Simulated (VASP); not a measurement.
## BAs: single point with PBE+D3(BJ)

System: BAs, a slab with vacuum.

```
CELL_PARAMETERS angstrom
3.37526 0.00000 0.00000
-1.68763 2.92306 0.00000
0.00000 0.00000 17.50000
ATOMIC_POSITIONS crystal
B 0.33333 0.66667 0.25714
B 0.55556 0.44444 0.44286
As 0.66667 0.33333 0.25714
As 0.88889 0.11111 0.44286
```

This cell differs from its parent crystal: layers slid over each other.

```
Program             : VASP 6.6.1
Task                : single point
Functional          : PBE
Dispersion          : D3(BJ)
Potentials or basis : VASP PAW PBE potentials, release 64 (B, As)
Cutoff              : 420 eV
k mesh              : 9 × 9 × 1
Occupations         : gaussian, width 0.05 eV
Spin                : no spin polarisation
```

- Largest force: 0.398 eV/Å
- Band gap on the k mesh: 0.75 eV (least direct gap 0.84 eV)
- Dispersion energy per atom: -0.202 eV

Forces in eV/Å, atoms in the order of the input:
```
B    0.065 -0.038 -0.203
B   -0.089  0.051  0.049
As  -0.183  0.106 -0.165
As   0.207 -0.119  0.319
```

Levels at points of the mesh, in eV from the valence-band top:
```
           k point  band 6  band 7  band 8  band 9  band 10  band 11
(0.00, 0.00, 0.00)   -1.59   -1.49   -1.47    3.69     3.79     3.98
```

It took 110 s on 1 thread of Intel Xeon 8481C (shared host), peak memory 0.26 GiB.

Caveat: the cell differs from its parent crystal (layers slid over each other); semilocal functionals underestimate gaps, and a narrow one can read as zero.
